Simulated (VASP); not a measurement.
# Ba (P6/mmm) in VASP: single point with LDA

Aim: the single point of Ba with LDA.

All numbers are computed with VASP 6.6.1; they aren't measurements. Logs are shortened: lines on timing, memory, paths and dates and some standing lists are left out, and cuts for length are marked.

### 1 The cell of the first run

It takes space group P6/mmm (No. 191, hexagonal). Conventional cell: a = 4.424 Å, b = 4.424 Å, c = 4.015 Å, α = 90.00°, β = 90.00°, γ = 120.00°. Ba (site symmetry 6/mmm) has 8 Ba at 4.02 to 4.42 Å within 5.3 Å.

This isn't the form of Ba at room conditions, which is bcc.

### 2 Single point, LDA

The input, INCAR:

```
ALGO = Normal
EDIFF = 1E-6
ENCUT = 500
GGA = CA
GGA_COMPAT = False
ISIF = 2
ISMEAR = -1
LASPH = True
LCHARG = False
LREAL = False
LWAVE = False
NBANDS = 11
NELM = 120
PREC = Accurate
SIGMA = 0.01
```

The input, KPOINTS:

```
k-points
0
Gamma
  6 6 6
```

The input, POSCAR:

```
Ba
1.0
    4.4236537388      0.0000000000      0.0000000000
   -2.2118268694      3.8309962534      0.0000000000
    0.0000000000      0.0000000000      4.0151052596
Ba
1
Direct
    0.0000000000      0.0000000000      0.0000000000
```

Potentials or basis: VASP PAW LDA potentials, release 64 (Ba_sv).

The run is started by

```
$ cat potpaw_LDA.64/Ba_sv/POTCAR > POTCAR
$ mpirun -np 1 vasp_std > vasp.out
```

OUTCAR:

```text
EDIFF = 1E-6
   ENCUT = 500
   GGA = CA
   ISIF = 2
   ISMEAR = -1
   LASPH = True
   LREAL = False
   NELM = 120
   PREC = Accurate

 ion  position               nearest neighbor table
   1  0.000  0.000  0.000-

  LATTYP: Found a hexagonal cell.
 ALAT       =     4.4236537388
 C/A-ratio  =     0.9076445619

  Lattice vectors:

 A1 = (   4.4236537388,   0.0000000000,   0.0000000000)
 A2 = (  -2.2118268694,   3.8309962534,   0.0000000000)
 A3 = (   0.0000000000,   0.0000000000,   4.0151052596)

Analysis of symmetry for initial positions (statically):
=====================================================================
 Subroutine PRICEL returns:
 Original cell was already a primitive cell.

 Routine SETGRP: Setting up the symmetry group for a
 hexagonal supercell.

 Subroutine GETGRP returns: Found 24 space group operations
 (whereof 24 operations were pure point group operations)
 out of a pool of 24 trial point group operations.

The static configuration has the point symmetry D_6h.

Analysis of symmetry for dynamics (positions and initial velocities):
=====================================================================
 Subroutine PRICEL returns:
 Original cell was already a primitive cell.

 Routine SETGRP: Setting up the symmetry group for a
 hexagonal supercell.

 Subroutine GETGRP returns: Found 24 space group operations
 (whereof 24 operations were pure point group operations)
 out of a pool of 24 trial point group operations.

The dynamic configuration has the point symmetry D_6h.

 Subroutine INISYM returns: Found 24 space group operations
 (whereof 24 operations are pure point group operations),
 and found     1 'primitive' translations

----------------------------------------------------------------------------------------

                                     Primitive cell

  volume of cell :      68.0440

  direct lattice vectors                    reciprocal lattice vectors
     4.423653739  0.000000000  0.000000000     0.226057476  0.130514354  0.000000000
    -2.211826869  3.830996253  0.000000000     0.000000000  0.261028707  0.000000000
     0.000000000  0.000000000  4.015105260     0.000000000  0.000000000  0.249059473

  length of vectors
     4.423653739  4.423653512  4.015105260     0.261028694  0.261028707  0.249059473

  position of ions in fractional coordinates (direct lattice)
     0.000000000  0.000000000  0.000000000

[... 73 lines left out ...]
   ENCUT  =  500.0 eV  36.75 Ry    6.06 a.u.   8.07  8.07  7.32*2*pi/ulx,y,z
   NELM   =    120;   NELMIN=  2; NELMDL= -5     # of ELM steps
   EDIFF  = 0.1E-05   stopping-criterion for ELM
   LREAL  =      F    real-space projection
[... 7 lines left out ...]
   TEBEG  =    0.0;   TEEND  =   0.0 temperature during run
   PSTRESS=    0.0 pullay stress
   NELECT =      10.0000    total number of electrons
   NUPDOWN=      -1.0000    fix difference up-down
   EMIN   =  10.00;   EMAX   =-10.00  energy-range for DOS
   EFERMI =   0.00;   METHOD = LEGACY
   ISMEAR =    -1;   SIGMA  =   0.01  broadening in eV -4-tet -1-fermi 0-gaus
   EFERMI_NEDOS =   21; number of points for ismear=-14 and -15
   IALGO  =     38    algorithm
   IMIX   =      4    mixing-type and parameters
     AMIX     =   0.40;   BMIX     =  1.00
     AMIX_MAG =   1.60;   BMIX_MAG =  1.00
  volume/ion in A,a.u.               =      68.04       459.18
  Fermi-wavevector in a.u.,A,eV,Ry     =   0.863929  1.632590 10.155034  0.746374
  Thomas-Fermi vector in A             =   1.981951
   LORBIT       =      0    0 simple, 1 ext, 2 COOP (PROOUT), +10 PAW based schemes
   GGA     = CA    functional components
   LHFCALC =     F    Hartree Fock is set to
   AEXX    =    0.0000 exact exchange contribution
   IVDW    =     0    specifies the selected vdW correction
   LEPSILON=     F    determine dielectric tensor
   LRPA    =     F    only Hartree local field effects (RPA)
 non-spin polarized calculation
  energy-cutoff  :      500.00
  volume of cell :       68.04
 maximum number of plane-waves:      1742
   NGX = 17   NGY = 17   NGZ = 15

 number of electron      10.0000000 magnetization

 number of electron       9.9999998 magnetization

 Free energy of the ion-electron system (eV)
  ---------------------------------------------------
  ext. energy  EPLUGINS =         0.00000000
  ---------------------------------------------------
  free energy    TOTEN  =        -1.99857019 eV

  energy without entropy =       -1.99839126  energy(sigma->0) =       -1.99848073

 E-fermi :   1.2545     XC(G=0):  -7.3572

 val. band max:        1.2483603767   @ k =   0.3333   0.3333   0.0000
 cond. band min:       1.3515401466   @ k =   0.3333   0.3333   0.3333
 fundamental gap:      0.1031797699
 Fermi energy:         1.2545182140

 k-point     1 :       0.0000    0.0000    0.0000
  band No.  band energies     occupation
      1     -27.9345      2.00000
      2     -12.9221      2.00000
      3     -12.9221      2.00000
      4     -12.8240      2.00000
      5      -1.4793      2.00000
      6       1.2459      1.40648
      7       2.7569      0.00000
      8       2.7569      0.00000
      9       5.6538      0.00000
     10       5.6538      0.00000
     11       7.1214      0.00000
[... 309 lines left out ...]
 k-point    24 :       0.3333   -0.0000    0.5000
  band No.  band energies     occupation
      1     -27.8631      2.00000
      2     -13.3971      2.00000
      3     -13.1387      2.00000
      4     -12.9275      2.00000
      5       0.7387      2.00000
      6       1.4441      0.00000
      7       3.0368      0.00000
      8       3.1515      0.00000
      9       4.4179      0.00000
     10       4.8684      0.00000
     11       7.4871      0.00000

 [... further k-points ...]

------------------------ aborting loop because EDIFF is reached ----------------------------------------

  FORCE on cell =-STRESS in cart. coord.  units (eV):
  Direction    XX          YY          ZZ          XY          YZ          ZX
  --------------------------------------------------------------------------------------
  -------------------------------------------------------------------------------------
  Total       -0.8355752     -0.8355751     -0.5130015      0.0000000     -0.0000000      0.0000000
  in kB      -19.6746187    -19.6746160    -12.0792361      0.0000000     -0.0000000      0.0000000
  external PRESSURE =     -17.1428236 kB  Pullay stress =       0.0000000 kB

 VOLUME and BASIS-vectors are now :
 -----------------------------------------------------------------------------
  energy-cutoff  :      500.00
  volume of cell :       68.04
      direct lattice vectors                 reciprocal lattice vectors
     4.423653739  0.000000000  0.000000000     0.226057476  0.130514354  0.000000000
    -2.211826869  3.830996253  0.000000000     0.000000000  0.261028707  0.000000000
     0.000000000  0.000000000  4.015105260     0.000000000  0.000000000  0.249059473

 POSITION                                       TOTAL-FORCE (eV/Angst)
 -----------------------------------------------------------------------------------
      0.00000      0.00000      0.00000        -0.000000      0.000000      0.000000
 -----------------------------------------------------------------------------------
    total drift:                                0.000000      0.000000     -0.000000

  FREE ENERGIE OF THE ION-ELECTRON SYSTEM (eV)
  ---------------------------------------------------
  free  energy   TOTEN  =        -1.9985701945 eV

  energy  without entropy=       -1.9983912586  energy(sigma->0) =       -1.99848073
```

stdout:

```text
POSCAR found type information on POSCAR Ba
 POSCAR found :  1 types and       1 ions
 scaLAPACK will be used
 LDA part: xc-table for (Slater(with rela. corr.)+CA(PZ))
 , standard interpolation
 POSCAR, INCAR and KPOINTS ok, starting setup
 FFT: planning ... GRIDC
 FFT: planning ... GRID_SOFT
 FFT: planning ... GRID
 WAVECAR not read
 entering main loop
```

It used 8.3 s of CPU time on 1 thread of Intel Xeon 8481C (shared host).

What came out:

| Quantity | Value |
| --- | --- |
| Free energy | -1.9986 eV |
| Pressure | -1.7 GPa |
| Band gap on the k mesh | zero (bands 5 and 6 overlap by 0.44 eV) |

Levels at points of the mesh, in eV from the Fermi level:
```csv
k point,band 2,band 3,band 4,band 5,band 6,band 7,band 8,band 9
"(0.00, 0.00, 0.00)",-14.18,-14.18,-14.08,-2.73,-0.01,1.50,1.50,4.40
"(0.50, 0.00, 0.00)",-14.57,-14.27,-14.04,-1.01,0.23,0.80,2.68,4.02
"(0.00, 0.00, 0.50)",-14.70,-14.12,-14.12,-0.96,0.60,2.03,2.03,2.32
"(0.50, 0.00, 0.50)",-14.63,-14.48,-14.20,-0.75,0.14,1.64,3.13,3.22
```

Caveat: spin-orbit coupling is left out, which moves the levels of the heavy elements.

The gap in the log of VASP goes by the Fermi energy; the results here count the filled bands.